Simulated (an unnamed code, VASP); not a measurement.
MoRu2 in VASP and in the unnamed code

INCAR

```
  PREC = Accurate
  ENCUT = 600
  EDIFF = 1E-7
  ISMEAR = 0
  SIGMA = 0.1
  LREAL = F
  LASPH = T
  NELM = 60
  ALGO = Fast
  ISIF = 3
  LWAVE = F
  LCHARG = F
  GGA = PE
  IBRION = 2
  NSW = 100
  EDIFFG = -0.01
```

Contents of KPOINTS:

```
Automatic mesh
0
Gamma
  18 18 4
```

Contents of POSCAR:

```
MoRu2
1.0
    2.7559681421      0.0000000000      0.0000000000
   -1.3779840710      2.3867384230      0.0000000000
    0.0000000000      0.0000000000     13.1830963734
Mo Ru
2 4
Direct
    0.6666666667      0.3333333333      0.2500000000
    0.3333333333      0.6666666667      0.7500000000
    0.6666666667      0.3333333333      0.9172646648
    0.6666666667      0.3333333333      0.5827353352
    0.3333333333      0.6666666667      0.0827353352
    0.3333333333      0.6666666667      0.4172646648
```

Input for the unnamed code:

```yaml
crystal:
  lattice:
    - [2.7559681421, 0.0, 0.0]
    - [-1.377984071, 2.386738423, 0.0]
    - [0.0, 0.0, 13.1830963734]
  atoms:
    - { symbol: Mo, position: [0.6666666667, 0.3333333333, 0.25] }
    - { symbol: Mo, position: [0.3333333333, 0.6666666667, 0.75] }
    - { symbol: Ru, position: [0.6666666667, 0.3333333333, 0.9172646648] }
    - { symbol: Ru, position: [0.6666666667, 0.3333333333, 0.5827353352] }
    - { symbol: Ru, position: [0.3333333333, 0.6666666667, 0.0827353352] }
    - { symbol: Ru, position: [0.3333333333, 0.6666666667, 0.4172646648] }
basis:
  ecutwfc: 420
kpoints:
  mp_grid: { grid: [18, 18, 4] }
hamiltonian:
  xc: pbe
scf:
  occupations: { method: gaussian, width: 0.1 }
output:
  forces: true
  stress: true
  eigenvalues: true
relax:
  adjacent_minimum: "off"
  f_tol: 0.01
  max_steps: 80
  cell: { stress_tol: 0.05 }
```

Alike in both runs: task relaxation of cell and atoms; functional PBE; k mesh 18 × 18 × 4; occupations gaussian, width 0.1 eV; no spin polarisation.

|  | VASP | unnamed code |
| --- | --- | --- |
| version | VASP 6.6.1 | unnamed code |
| potentials or method | VASP PAW PBE potentials, release 64 (Mo_sv, Ru_pv) | scalar-relativistic, plane waves, PAW |
| plane-wave cutoff (eV) | 600 | 420 |
| valence electrons in the cell | 84 | 92 |

The unnamed code gave:

* gap on the k mesh at the Fermi level, each at its own relaxed structure (eV): none
* relaxed volume (Å³/atom): 14.44
* relaxed length of the cell vector where the two differ most in proportion (Å): 13.164

Q: Estimate VASP's values.

A: gap on the k mesh at the Fermi level, each at its own relaxed structure (eV): none; relaxed volume (Å³/atom): 14.44; relaxed length of the cell vector where the two differ most in proportion (Å): 13.167.

A gap of «none» marks a metal or a gap that the smearing closes. VASP's potentials hold 84 valence electrons a cell and the unnamed code's 92, so a difference there can come from the potentials and not from the codes.

Cost of the runs:

|  | VASP | unnamed code |
| --- | --- | --- |
| wall time | not given | 93 s |
| run on | 1 core | 1 thread |
| processor | virtual AMD Turin | AMD EPYC 7R13 (Zen 3) |
| launch command | `mpirun -np 1 vasp_std > vasp.out` | `dft run input.yaml --threads 1 --pin off --max-ram 2560MiB --backend cpu --events-out ev --progress --plain --runs-dir out` |

Each run was timed once on a shared host, so it is rough. The unnamed code's time covers its whole relaxation, of 6 steps. The unnamed code was a development build.
